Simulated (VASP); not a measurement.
# ZrO2 (P4_2/mnm) in VASP: a series of runs, part 2 of 2

VASP 6.6.1. Earlier steps stand in the parts before.

### 3 Single point, r2SCAN (strain -0.0300 x Voigt [0, 0, 1, 0, 0, 0])

POSCAR

```
ZrO2
1.0
    4.8676509961      0.0000000000      0.0000000000
    0.0000000000      4.8676509961      0.0000000000
    0.0000000000      0.0000000000      3.1593195643
Zr O
2 4
Direct
    0.0000000000      0.0000000000      0.0000000000
    0.5000000000      0.5000000000      0.5000000000
    0.6942437746      0.3057562254      0.0000000000
    0.1942437746      0.1942437746      0.5000000000
    0.8057562254      0.8057562254      0.5000000000
    0.3057562254      0.6942437746      0.0000000000
```

INCAR.step1

```
PREC = Accurate
ENCUT = 660
ISMEAR = 0
SIGMA = 0.05
LREAL = F
LASPH = T
NELM = 120
NBANDS = 33
GGA = PE
ALGO = Normal
EDIFF = 1E-5
LWAVE = T
LCHARG = F
GGA_COMPAT = F
```

INCAR.step2

```
PREC = Accurate
ENCUT = 660
EDIFF = 1E-6
ISMEAR = 0
SIGMA = 0.05
LREAL = F
LASPH = T
NELM = 120
ALGO = Normal
ISIF = 2
LWAVE = F
LCHARG = T
METAGGA = R2SCAN
LMIXTAU = T
LELF = T
LVHAR = T
NBANDS = 33
ISTART = 1
GGA_COMPAT = F
```

KPOINTS

```
Automatic mesh
0
Gamma
  6 6 8
```

Potentials or basis: VASP PAW PBE potentials, release 64 (Zr_sv, O).

Run with:

```
cat potpaw_PBE.64/Zr_sv/POTCAR potpaw_PBE.64/O/POTCAR > POTCAR
cp INCAR.step1 INCAR
mpirun -np 1 vasp_std > vasp.out
cp INCAR.step2 INCAR
mpirun -np 1 vasp_std > vasp.out
```

It took 15 min on 1 thread of Oxide Virtual Turin-like, shared host; peak memory 0.28 GiB.

Results (log left out):

| Quantity | Value |
| --- | --- |
| Free energy | -91.5636 eV |
| Pressure | 9.0 GPa |
| Largest force | 0.308 eV/Å |
| Band gap on the k mesh | 4.24 eV (least direct gap 4.28 eV) |

Forces in eV/Å, atoms in the order of the input:
```
Zr   0.000  0.000  0.000
Zr   0.000  0.000  0.000
O    0.218 -0.218  0.000
O    0.218  0.218  0.000
O   -0.218 -0.218  0.000
O   -0.218  0.218  0.000
```

Stress tensor (GPa, compression positive):
```
 5.06  0.00  0.00
 0.00  5.06  0.00
 0.00  0.00 16.75
```

Levels at points of the mesh, in eV from the valence-band top:
```tsv
k point	band 20	band 21	band 22	band 23	band 24	band 25	band 26	band 27	band 28	band 29
(0.00, 0.00, 0.00)	-1.36	-0.70	-0.59	-0.59	0.00	4.28	4.41	5.18	5.55	5.55
(0.50, 0.00, 0.00)	-2.69	-1.28	-1.28	-0.67	-0.67	4.90	4.90	6.12	6.12	6.48
(0.50, 0.50, 0.00)	-1.83	-0.98	-0.98	-0.85	-0.85	4.27	4.27	5.59	5.59	6.64
(0.00, 0.00, 0.50)	-2.15	-2.05	-2.05	-0.83	-0.83	5.51	5.51	6.06	6.06	6.32
(0.50, 0.00, 0.50)	-1.67	-1.55	-1.55	-0.95	-0.95	4.24	4.24	6.46	6.46	6.79
(0.50, 0.50, 0.50)	-2.13	-1.11	-1.11	-0.46	-0.46	5.08	5.08	5.85	5.85	6.56
```

Caveat: the cell differs from its parent crystal (strain -0.0300 x Voigt [0, 0, 1, 0, 0, 0]); the stress differs along the axes, from 5 to 17 GPa; the PAW data sets were made with another functional, which shifts forces and pressure a little. A k mesh can miss the band edges.

### 4 Single point, r2SCAN (strain +0.0150 x Voigt [0, 0, 1, 0, 0, 0])

POSCAR: that of step 3 with these lines changed.

```diff
@@ -4,3 +4,3 @@
     0.0000000000      4.8676509961      0.0000000000
-    0.0000000000      0.0000000000      3.1593195643
+    0.0000000000      0.0000000000      3.3058859359
 Zr O
```

INCAR.step1

```
PREC     = Accurate       # precision mode
ENCUT    = 660            # plane-wave cutoff, eV
ISMEAR   = 0              # smearing method
SIGMA    = 0.05           # smearing width, eV
LREAL    = F              # projectors in reciprocal space
LASPH    = T              # aspherical terms in the spheres
NELM     = 120            # most SCF steps
NBANDS   = 33             # bands
GGA      = PE             # functional
ALGO     = Normal         # electronic algorithm
EDIFF    = 1E-5           # SCF threshold, eV
LWAVE    = T              # write WAVECAR
LCHARG   = F              # write CHGCAR
GGA_COMPAT= F
```

INCAR.step2

```
PREC     = Accurate       # precision mode
ENCUT    = 660            # plane-wave cutoff, eV
EDIFF    = 1E-6           # SCF threshold, eV
ISMEAR   = 0              # smearing method
SIGMA    = 0.05           # smearing width, eV
LREAL    = F              # projectors in reciprocal space
LASPH    = T              # aspherical terms in the spheres
NELM     = 120            # most SCF steps
ALGO     = Normal         # electronic algorithm
ISIF     = 2              # what is computed and relaxed
LWAVE    = F              # write WAVECAR
LCHARG   = F              # write CHGCAR
METAGGA  = R2SCAN         # meta-GGA
LMIXTAU  = T            
NBANDS   = 33             # bands
ISTART   = 1            
GGA_COMPAT= F
```

KPOINTS is that of step 3.

Run with:

```
cat potpaw_PBE.64/Zr_sv/POTCAR potpaw_PBE.64/O/POTCAR > POTCAR
cp INCAR.step1 INCAR
mpirun -np 1 vasp_std > vasp.out
cp INCAR.step2 INCAR
mpirun -np 1 vasp_std > vasp.out
```

Run time: 15 min. Hardware: 1 thread of Oxide Virtual Turin-like, shared host; peak memory 0.28 GiB.

It converged, with:

```yaml
Free_energy: -91.6683 eV
Pressure: -3.7 GPa
Largest_force: 0.093 eV/Å
Band_gap_on_the_k_mesh: 4.03 eV
```

Forces in eV/Å, atoms in the order of the input:
```
Zr   0.000  0.000  0.000
Zr   0.000  0.000  0.000
O   -0.066  0.066  0.000
O   -0.066 -0.066  0.000
O    0.066  0.066  0.000
O    0.066 -0.066  0.000
```

Stress tensor (GPa, compression positive):
```
-2.13  0.00  0.00
 0.00 -2.13  0.00
 0.00  0.00 -6.73
```

Levels at points of the mesh, in eV from the valence-band top:
```csv
k point,band 21,band 22,band 23,band 24,band 25,band 26,band 27,band 28
"(0.00, 0.00, 0.00)",-0.81,-0.53,-0.53,0.00,4.03,4.25,4.82,5.08
"(0.50, 0.00, 0.00)",-1.48,-1.48,-0.64,-0.64,4.64,4.64,5.68,5.68
"(0.50, 0.50, 0.00)",-1.15,-1.15,-0.79,-0.79,4.11,4.11,5.14,5.14
"(0.00, 0.00, 0.50)",-1.90,-1.90,-0.86,-0.86,5.29,5.29,5.46,5.46
"(0.50, 0.00, 0.50)",-1.60,-1.60,-0.93,-0.93,4.07,4.07,5.67,5.67
"(0.50, 0.50, 0.50)",-1.07,-1.07,-0.50,-0.50,4.83,4.83,5.65,5.65
```

Caveat: the cell differs from its parent crystal (strain +0.0150 x Voigt [0, 0, 1, 0, 0, 0]); the cell stands under tension; the PAW data sets were made with another functional, which shifts forces and pressure a little.

### 5 Single point, r2SCAN (strain +0.0450 x Voigt [0, 0, 1, 0, 0, 0])

POSCAR: that of step 4 with these lines changed.

```diff
@@ -4,3 +4,3 @@
     0.0000000000      4.8676509961      0.0000000000
-    0.0000000000      0.0000000000      3.3058859359
+    0.0000000000      0.0000000000      3.4035968502
 Zr O
```

INCAR.step1

```
SYSTEM = ZrO2
PREC = Accurate
ENCUT = 660
ISMEAR = 0
SIGMA = 0.05
LREAL = .FALSE.
LASPH = .TRUE.
NELM = 120
NBANDS = 33
GGA = PE
ALGO = Normal
EDIFF = 1E-5
LWAVE = .TRUE.
LCHARG = .FALSE.
GGA_COMPAT = .FALSE.
```

INCAR.step2

```
SYSTEM = ZrO2
PREC = Accurate
ENCUT = 660
EDIFF = 1E-6
ISMEAR = 0
SIGMA = 0.05
LREAL = .FALSE.
LASPH = .TRUE.
NELM = 120
ALGO = Normal
ISIF = 2
LWAVE = .FALSE.
LCHARG = .TRUE.
METAGGA = R2SCAN
LMIXTAU = .TRUE.
LELF = .TRUE.
LVHAR = .TRUE.
NBANDS = 33
ISTART = 1
GGA_COMPAT = .FALSE.
```

KPOINTS

```
regular mesh
0
G
  6 6 8
  0 0 0
```

Run with:

```
cat potpaw_PBE.64/Zr_sv/POTCAR potpaw_PBE.64/O/POTCAR > POTCAR
cp INCAR.step1 INCAR
mpirun -np 1 vasp_std > vasp.out
cp INCAR.step2 INCAR
mpirun -np 1 vasp_std > vasp.out
```

It took 14 min on 1 thread of Oxide Virtual Turin-like, shared host; peak memory 0.3 GiB.

It converged, with:

| Quantity | Value |
| --- | --- |
| Free energy | -91.4876 eV |
| Pressure | -10.3 GPa |
| Largest force | 0.220 eV/Å |
| Band gap on the k mesh | 3.85 eV |

Forces in eV/Å, atoms in the order of the input:
```
Zr   0.000  0.000  0.000
Zr   0.000  0.000  0.000
O   -0.155  0.155  0.000
O   -0.155 -0.155  0.000
O    0.155  0.155  0.000
O    0.155 -0.155  0.000
```

Stress tensor (GPa, compression positive):
```
 -6.06   0.00   0.00
  0.00  -6.06   0.00
  0.00   0.00 -18.69
```

Levels at points of the mesh, in eV from the valence-band top:
| k point | band 21 | band 22 | band 23 | band 24 | band 25 | band 26 | band 27 | band 28 |
| --- | --- | --- | --- | --- | --- | --- | --- | --- |
| (0.00, 0.00, 0.00) | -0.84 | -0.46 | -0.46 | 0.00 | 3.85 | 4.14 | 4.65 | 4.84 |
| (0.50, 0.00, 0.00) | -1.56 | -1.56 | -0.60 | -0.60 | 4.47 | 4.47 | 5.45 | 5.45 |
| (0.50, 0.50, 0.00) | -1.22 | -1.22 | -0.72 | -0.72 | 4.01 | 4.01 | 4.90 | 4.90 |
| (0.00, 0.00, 0.50) | -1.71 | -1.71 | -0.84 | -0.84 | 5.00 | 5.00 | 5.17 | 5.17 |
| (0.50, 0.00, 0.50) | -1.53 | -1.53 | -0.88 | -0.88 | 3.97 | 3.97 | 5.24 | 5.24 |
| (0.50, 0.50, 0.50) | -1.02 | -1.02 | -0.50 | -0.50 | 4.71 | 4.71 | 5.22 | 5.22 |

Caveat: the cell differs from its parent crystal (strain +0.0450 x Voigt [0, 0, 1, 0, 0, 0]); the stress differs along the axes, from -19 to -6 GPa; the PAW data sets were made with another functional, which shifts forces and pressure a little.

### 6 The runs side by side

```csv
cell,gap on the mesh (eV),pressure (GPa),largest force (eV/Å)
"a = 4.868, b = 4.868, c = 3.062 Å, 6 atoms",4.37,19.8,0.76
"a = 4.868, b = 4.868, c = 3.159 Å, 6 atoms",4.24,9.0,0.31
"a = 4.868, b = 4.868, c = 3.306 Å, 6 atoms",4.03,-3.7,0.09
"a = 4.868, b = 4.868, c = 3.404 Å, 6 atoms",3.85,-10.3,0.22
```

Alike in all rows: task single point; level r2SCAN; potentials or basis VASP PAW PBE potentials, release 64 (Zr_sv, O); no spin polarisation; k mesh 6 × 6 × 8; cutoff (eV) 660; smearing gaussian 0.05 eV.

Caveats: the PAW data sets were made with another functional, which shifts forces and pressure a little; the stress differs along the axes, from 11 to 37 GPa (at least some runs); the stress differs along the axes, from 5 to 17 GPa (at least some runs); the cell stands under tension (at least some runs); the stress differs along the axes, from -19 to -6 GPa (at least some runs).

Absolute energies hang on the potentials; compare differences alone.
